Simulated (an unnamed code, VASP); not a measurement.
# Two plane-wave programs on OsC2

```
Os C
1.0
     4.00583    0.00000    0.00000
     0.00000    4.00583    0.00000
     0.00000    0.00000    4.00583
Os C
2 4
Cartesian
  0.0000 0.0000 0.0000
  2.0029 2.0029 2.0029
  1.0015 1.0015 1.0015
  1.0015 3.0044 3.0044
  3.0044 3.0044 1.0015
  3.0044 1.0015 3.0044
```

Alike in both runs: task relaxation of cell and atoms; functional r2SCAN; k mesh 4 × 4 × 4; occupations gaussian, width 0.1 eV; no spin polarisation.

```csv
,VASP,unnamed code
version,VASP 6.6.1,unnamed code
potentials or method,"VASP PAW PBE potentials, release 64 (Os, C), cutoff 600 eV","scalar-relativistic, plane waves, PAW"
valence electrons in the cell,32,48
```

```tsv
	VASP	unnamed code	unnamed code less VASP
gap on the k mesh at the Fermi level, each at its own relaxed structure (eV)	none	none	-
relaxed volume (Å³/atom)	13.72	13.60	-0.129
relaxed length of the cell vector where the two differ most in proportion (Å)	4.351	4.337	-0.0137
```

VASP's potentials were made for PBE, not for r2SCAN. A gap of «none» marks a metal or a gap that the smearing closes. VASP's potentials hold 32 valence electrons a cell and the unnamed code's 48, so a difference there can come from the potentials and not from the codes.

The k mesh is coarse, so the values compare programs but aren't converged. Neither program's run includes spin-orbit coupling. Noted on VASP's run: the volume moved by over 15 %.

Run times:

|  | VASP | unnamed code |
| --- | --- | --- |
| wall time | not given | 18 s |
| run on | 1 core | 1 thread |
| processor | Intel Xeon 6975P-C (Granite Rapids) | Arm Neoverse V2 |
| launch command | `mpirun -np 1 vasp_std > vasp.out` | `dft run input.yaml --threads 1 --pin off --max-ram 2560MiB --backend cpu --events-out ev --progress --plain --runs-dir out` |

Each run was timed once on a shared host, so it is rough. The unnamed code's time covers its whole relaxation, of 6 steps. The unnamed code was a development build.
